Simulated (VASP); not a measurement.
A run of VASP 6.6.1:

The input INCAR:

```
SYSTEM = Si18N23
PREC = Accurate
ENCUT = 520
EDIFF = 1E-6
ISMEAR = -1
SIGMA = 0.05
LREAL = Auto
LASPH = .TRUE.
NELM = 120
ALGO = Normal
ISIF = 2
LWAVE = .FALSE.
LCHARG = .FALSE.
GGA = PE
NELECT = 184.0
ISYM = 0
NBANDS = 120
GGA_COMPAT = .FALSE.
```

Contents of KPOINTS:

```
Automatic mesh
0
Gamma
  1 1 1
  0.25 0.25 0.25
```

Contents of POSCAR:

```
Si18N23
1.0
    7.6247150000      0.0000000000      0.0000000000
   -3.8123570000      6.6031970000      0.0000000000
    0.0000000000      0.0000000000      8.7312990000
Si N
18 23
Direct
    0.1694600000      0.7647100000      0.0833400000
    0.2033400000      0.7742700000      0.3806800000
    0.2031500000      0.7741300000      0.7860000000
    0.2330300000      0.4098200000      0.0833900000
    0.2354500000      0.4058800000      0.4136500000
    0.2354900000      0.4059500000      0.7531000000
    0.5976100000      0.8292500000      0.0833200000
    0.6073600000      0.8379100000      0.4165100000
    0.6071800000      0.8379100000      0.7501900000
    0.8301500000      0.2365900000      0.2495200000
    0.8329500000      0.2378000000      0.5833200000
    0.8301200000      0.2365900000      0.9171100000
    0.7602800000      0.5892300000      0.2506700000
    0.6372300000      0.5310000000      0.5832900000
    0.7601400000      0.5892300000      0.9159100000
    0.4060200000      0.1771800000      0.2460300000
    0.4066800000      0.1524200000      0.5833400000
    0.4058500000      0.1770900000      0.9206200000
    0.3342000000      0.6716100000      0.0833700000
    0.3406300000      0.6680000000      0.4225300000
    0.3405500000      0.6680000000      0.7441200000
    0.6647000000      0.3309500000      0.2529400000
    0.6622300000      0.3236500000      0.5833700000
    0.6645800000      0.3308900000      0.9136700000
    0.3238100000      0.0274600000      0.0833200000
    0.3176600000      0.0238900000      0.4143600000
    0.3173100000      0.0237000000      0.7522700000
    0.9730700000      0.3048900000      0.0833600000
    0.9776400000      0.3069100000      0.4186600000
    0.9777000000      0.3070600000      0.7480800000
    0.6995300000      0.6700700000      0.0833300000
    0.6981200000      0.6699800000      0.7479700000
    0.6721300000      0.9737800000      0.2501700000
    0.6709100000      0.9769000000      0.5833400000
    0.6718700000      0.9738100000      0.9164500000
    0.0223100000      0.6895900000      0.2482000000
    0.6984400000      0.6700900000      0.4187200000
    0.0221500000      0.6897700000      0.9184800000
    0.3052700000      0.3355600000      0.2490900000
    0.3433400000      0.3560600000      0.5833000000
    0.3052600000      0.3356100000      0.9176400000
```

Potentials or basis: VASP PAW PBE potentials, release 64 (Si, N).

Command:

```sh
$ cat potpaw_PBE.64/Si/POTCAR potpaw_PBE.64/N/POTCAR > POTCAR
$ mpirun -np 1 vasp_std > vasp.out
```

Hardware: 1 thread of Intel Xeon 8259CL, with other jobs on the host.

Question: Estimate the wall time of this run.

Answer: It took 30 min on 1 thread of Intel Xeon 8259CL, on a shared host, peak memory 0.63 GiB. Counts: scf iterations 17, k points 6.
